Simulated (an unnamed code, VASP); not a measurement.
One calculation of Sn3PbO4, two programs

```
Sn Pb O
1.0
     3.90722    0.00000    0.00000
     0.00000    3.90722    0.00000
     0.00000    0.00000   10.26850
Sn Pb O
3 1 4
Cartesian
  1.9536 1.9536 1.0462
  1.9536 1.9536 6.3609
  0.0000 0.0000 9.0213
  0.0000 0.0000 3.9758
  0.0000 1.9536 -0.0583
  0.0000 1.9536 5.2589
  1.9536 0.0000 -0.0583
  1.9536 0.0000 5.2589
```

Alike in both runs: functional PBE; k mesh 4 × 4 × 2; occupations gaussian, width 0.1 eV; no spin polarisation.

The unnamed code relaxed the structure, and its values are those at the end. VASP's run is a single point on that final structure, the one shown.

|  | VASP | unnamed code |
| --- | --- | --- |
| version | VASP 6.6.1 | unnamed code |
| potentials or method | VASP PAW PBE potentials, release 64 (Sn_d, Pb_d, O) | scalar-relativistic, plane waves, PAW |
| plane-wave cutoff (eV) | 520 | 420 |
| valence electrons in the cell | 80 | 80 |

|  | VASP | unnamed code | unnamed code less VASP |
| --- | --- | --- | --- |
| gap on the k mesh at the Fermi level (eV) | 0.76 | 0.75 | -0.009 |
| least direct gap on the mesh (eV) | 1.67 | 1.71 | +0.035 |
| pressure (GPa) | 0.3 | 0.2 | -0.15 |
| rms of the force components (eV/Å) | 0.027 | 0.012 | -0.0154 |

The functional is the same, so the differences come from potentials, cutoffs and numerics.

Spin-orbit coupling is off throughout.

Run times:

|  | unnamed code | VASP |
| --- | --- | --- |
| wall time | 114 s | not given |
| run on | 1 thread | 1 core |
| processor | Intel Xeon at 2.5 GHz (Skylake/Cascade Lake) | Intel Xeon Platinum 8375C (Ice Lake) |
| launch command | `dft run input.yaml --threads 1 --pin off --max-ram 2560MiB --backend cpu --events-out ev --progress --plain --runs-dir out` | `mpirun -np 1 vasp_std > vasp.out` |

Each time is that of a single run on a host shared with other jobs, which can slow it. The unnamed code's time covers its whole relaxation, of 7 steps. The unnamed code was a development build.
